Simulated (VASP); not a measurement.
A run of VASP 6.6.1 is set up as follows.

File POSCAR:

```
CdO
1.0
    0.0000000000      2.3763026256      2.3763026256
    2.3763026256      0.0000000000      2.3763026256
    2.3763026256      2.3763026256      0.0000000000
Cd O
1 1
Direct
    0.0000000000      0.0000000000      0.0000000000
    0.5000000000      0.5000000000      0.5000000000
```

INCAR.step1

```
SYSTEM = CdO
PREC     = Accurate       ! precision mode
ENCUT    = 770            ! plane-wave cutoff, eV
ISMEAR   = -1             ! smearing method
SIGMA    = 0.02           ! smearing width, eV
LREAL    = .False.        ! projectors in reciprocal space
LASPH    = .True.         ! aspherical terms in the spheres
NELM     = 120            ! most SCF steps
NBANDS   = 20             ! bands
GGA      = PE             ! functional
ALGO     = Normal         ! electronic algorithm
EDIFF    = 1E-5           ! SCF threshold, eV
LWAVE    = .True.         ! write WAVECAR
LCHARG   = .False.        ! write CHGCAR
GGA_COMPAT= .False.
```

INCAR.step2

```
SYSTEM = CdO
PREC     = Accurate       ! precision mode
ENCUT    = 770            ! plane-wave cutoff, eV
EDIFF    = 1E-6           ! SCF threshold, eV
ISMEAR   = -1             ! smearing method
SIGMA    = 0.02           ! smearing width, eV
LREAL    = .False.        ! projectors in reciprocal space
LASPH    = .True.         ! aspherical terms in the spheres
NELM     = 120            ! most SCF steps
ALGO     = Normal         ! electronic algorithm
ISIF     = 2              ! what is computed and relaxed
LWAVE    = .False.        ! write WAVECAR
LCHARG   = .True.         ! write CHGCAR
METAGGA  = R2SCAN         ! meta-GGA
LMIXTAU  = .True.       
LELF     = .True.         ! ELF
LVHAR    = .True.       
NBANDS   = 20             ! bands
ISTART   = 1            
GGA_COMPAT= .False.
```

Contents of KPOINTS:

```
regular mesh
0
Gamma
  8 8 8
  0 0 0
```

Potentials or basis: VASP PAW PBE potentials, release 64 (Cd_sv_GW, O).

Command:

```sh
$ cat potpaw_PBE.64/Cd_sv_GW/POTCAR potpaw_PBE.64/O/POTCAR > POTCAR
$ cp INCAR.step1 INCAR
$ mpirun -np 1 vasp_std > vasp.out
$ cp INCAR.step2 INCAR
$ mpirun -np 1 vasp_std > vasp.out
```

(1) Estimate the band gap on the k mesh.

(2) What does it give for the pressure?

Answers

(1) 0.04 eV (least direct gap 1.28 eV).

(2) -4.4 GPa.

Caveat: the cell stands under tension; the smearing spreads over this small gap; semilocal functionals underestimate gaps, and a narrow one can read as zero; the PAW data sets were made with another functional, which shifts forces and pressure a little.

Timing: the r2SCAN single point behind this (2 atoms in its input) took 2.2 min (wall time) on one MPI rank of AMD EPYC 7R43 (Zen 3). The host was shared with other jobs.
